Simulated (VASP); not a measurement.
# AlAs in VASP: notebook, part 2 of 2

VASP 6.6.1. Earlier steps stand in the parts before.

**3. Single point, PBE (atoms taken out)**

Contents of INCAR:

```
PREC     = Accurate       # precision mode
ENCUT    = 520            # plane-wave cutoff, eV
EDIFF    = 1E-7           # SCF threshold, eV
ISMEAR   = 0              # smearing method
SIGMA    = 0.05           # smearing width, eV
LREAL    = F              # projectors in reciprocal space
LASPH    = T              # aspherical terms in the spheres
NELM     = 100            # most SCF steps
ALGO     = Normal         # electronic algorithm
ISIF     = 2              # what is computed and relaxed
LWAVE    = F              # write WAVECAR
LCHARG   = F              # write CHGCAR
LDIPOL   = T            
IDIPOL   = 3            
DIPOL    = 0.5 0.5 0.500
GGA      = PE             # functional
NBANDS   = 36             # bands
```

Contents of KPOINTS:

```
Automatic mesh
0
Gamma
  7 7 1
```

Contents of POSCAR:

```
AlAs
1.0
    4.0500342343      0.0000000000      0.0000000000
    0.0000000000      4.0500342343      0.0000000000
    0.0000000000      0.0000000000     30.7509366913
As Al
6 6
Direct
    0.0000000000      0.5000000000      0.2438950096
    0.5000000000      0.0000000000      0.3370240970
    0.0000000000      0.5000000000      0.4301531844
    0.5000000000      0.0000000000      0.5232822719
    0.0000000000      0.5000000000      0.6164113593
    0.5000000000      0.0000000000      0.7095404467
    0.5000000000      0.5000000000      0.2904595533
    0.0000000000      0.0000000000      0.3835886407
    0.5000000000      0.5000000000      0.4767177281
    0.0000000000      0.0000000000      0.5698468156
    0.5000000000      0.5000000000      0.6629759030
    0.0000000000      0.0000000000      0.7561049904
```

Potentials or basis: VASP PAW PBE potentials, release 64 (As, Al).

On the command line:

```bash
> cat potpaw_PBE.64/As/POTCAR potpaw_PBE.64/Al/POTCAR > POTCAR
> mpirun -np 1 vasp_std > vasp.out
```

OUTCAR:

```text
PREC = Accurate
   ENCUT = 520
   EDIFF = 1E-7
   ISMEAR = 0
   LREAL = F
   LASPH = T
   NELM = 100
   ISIF = 2
   GGA = PE

 ion  position               nearest neighbor table
   1  0.000  0.500  0.244-   7 2.48   7 2.48
   2  0.500  0.000  0.337-   7 2.48   7 2.48   8 2.48   8 2.48
   3  0.000  0.500  0.430-   8 2.48   9 2.48   8 2.48   9 2.48
   4  0.500  0.000  0.523-  10 2.48  10 2.48   9 2.48   9 2.48
   5  0.000  0.500  0.616-  10 2.48  11 2.48  10 2.48  11 2.48
   6  0.500  0.000  0.710-  11 2.48  11 2.48  12 2.48  12 2.48
   7  0.500  0.500  0.290-   2 2.48   2 2.48   1 2.48   1 2.48
   8  0.000  0.000  0.384-   2 2.48   3 2.48   3 2.48   2 2.48
   9  0.500  0.500  0.477-   3 2.48   3 2.48   4 2.48   4 2.48
  10  0.000  0.000  0.570-   4 2.48   5 2.48   5 2.48   4 2.48
  11  0.500  0.500  0.663-   6 2.48   6 2.48   5 2.48   5 2.48
  12  0.000  0.000  0.756-   6 2.48   6 2.48

  LATTYP: Found a simple tetragonal cell.
 ALAT       =     4.0500342343
 C/A-ratio  =     7.5927596935

[... 828 lines left out ...]

 vacuum level on the upper side and lower side of the slab       (xc-potential included)        -0.722         0.542

  FORCE on cell =-STRESS in cart. coord.  units (eV):
  Direction    XX          YY          ZZ          XY          YZ          ZX
  --------------------------------------------------------------------------------------
  -------------------------------------------------------------------------------------
  Total        0.0674247     -1.7471540      0.9831544      0.0000000      0.0000000      0.0000000
  in kB        0.2141676     -5.5496557      3.1228891      0.0000000      0.0000000      0.0000000
  external PRESSURE =      -0.7375330 kB  Pullay stress =       0.0000000 kB

 VOLUME and BASIS-vectors are now :
 -----------------------------------------------------------------------------
  energy-cutoff  :      520.00
  volume of cell :      504.40
      direct lattice vectors                 reciprocal lattice vectors
     4.050034234  0.000000000  0.000000000     0.246911493  0.000000000  0.000000000
     0.000000000  4.050034234  0.000000000     0.000000000  0.246911493  0.000000000
     0.000000000  0.000000000 30.750936691     0.000000000  0.000000000  0.032519335

 POSITION                                       TOTAL-FORCE (eV/Angst)
 -----------------------------------------------------------------------------------
      0.00000      2.02502      7.50000         0.000000      0.000000      0.089869
      2.02502      0.00000     10.36381         0.000000      0.000000      0.268190
      0.00000      2.02502     13.22761         0.000000      0.000000      0.145585
      2.02502      0.00000     16.09142         0.000000      0.000000      0.123263
      0.00000      2.02502     18.95523         0.000000      0.000000      0.127799
      2.02502      0.00000     21.81903         0.000000      0.000000     -0.167734
      2.02502      2.02502      8.93190         0.000000      0.000000     -0.241805
      0.00000      0.00000     11.79571         0.000000      0.000000     -0.225088
      2.02502      2.02502     14.65952         0.000000      0.000000     -0.124223
      0.00000      0.00000     17.52332         0.000000      0.000000     -0.121325
      2.02502      2.02502     20.38713         0.000000      0.000000     -0.248474
      0.00000      0.00000     23.25094         0.000000      0.000000      0.373943
 -----------------------------------------------------------------------------------
    total drift:                                0.000000     -0.000000      0.000002

  FREE ENERGIE OF THE ION-ELECTRON SYSTEM (eV)
  ---------------------------------------------------
  free  energy   TOTEN  =       -52.3320161853 eV

  energy  without entropy=      -52.3198449324  energy(sigma->0) =      -52.32593056

 vacuum level on the upper side and lower side of the slab         4.521         5.812
```

OSZICAR:

```text
N       E                     dE             d eps       ncg     rms          rms(c)
DAV:   1     0.218922372374E+03    0.21892E+03   -0.15717E+04  1152   0.998E+02
DAV:   2    -0.270467377074E+02   -0.24597E+03   -0.23441E+03  1580   0.162E+02
DAV:   3    -0.532666856107E+02   -0.26220E+02   -0.25694E+02  1452   0.541E+01
[... 42 lines left out ...]
DAV:  46    -0.523320156395E+02   -0.34687E-06   -0.79860E-08   956   0.109E-03    0.591E-04
DAV:  47    -0.523320158299E+02   -0.19044E-06   -0.51081E-08   864   0.702E-04    0.277E-04
DAV:  48    -0.523320160344E+02   -0.20446E-06   -0.13038E-08   808   0.450E-04    0.269E-04
DAV:  49    -0.523320161591E+02   -0.12468E-06   -0.11146E-08   796   0.284E-04    0.544E-04
DAV:  50    -0.523320161853E+02   -0.26176E-07   -0.86453E-09   740   0.280E-04
   1 F= -.52332016E+02 E0= -.52325931E+02  d E =-.121713E-01
```

stdout:

```text
POSCAR found type information on POSCAR AsAl
 POSCAR found :  2 types and      12 ions
 scaLAPACK will be used
 LDA part: xc-table for (Slater+PW92), standard interpolation
 POSCAR, INCAR and KPOINTS ok, starting setup
 FFT: planning ... GRIDC
 FFT: planning ... GRID_SOFT
 FFT: planning ... GRID
 WAVECAR not read
 entering main loop
```

It took 21 min on 1 thread of Intel Xeon Platinum 8275CL at 3.00GHz (Skylake/Cascade Lake), shared host; peak memory 0.62 GiB.

Results:

```
Free energy            : -52.3320 eV
Largest force          : 0.374 eV/Å
Band gap on the k mesh : zero (bands 24 and 25 overlap by 0.10 eV)
```

Forces on the atoms (eV/Å):
```
As   0.000  0.000  0.090
As   0.000  0.000  0.268
As   0.000  0.000  0.146
As   0.000  0.000  0.123
As   0.000  0.000  0.128
As   0.000  0.000 -0.168
Al   0.000  0.000 -0.242
Al   0.000  0.000 -0.225
Al   0.000  0.000 -0.124
Al   0.000  0.000 -0.121
Al   0.000  0.000 -0.248
Al   0.000  0.000  0.374
```

Levels at points of the mesh, in eV from the Fermi level:
| k point | band 20 | band 21 | band 22 | band 23 | band 24 | band 25 | band 26 | band 27 | band 28 | band 29 |
| --- | --- | --- | --- | --- | --- | --- | --- | --- | --- | --- |
| (0.00, 0.00, 0.00) | -0.73 | -0.61 | -0.47 | -0.06 | 0.02 | 1.10 | 1.13 | 1.53 | 1.93 | 2.00 |

Caveat: the cell differs from its parent crystal (atoms taken out).
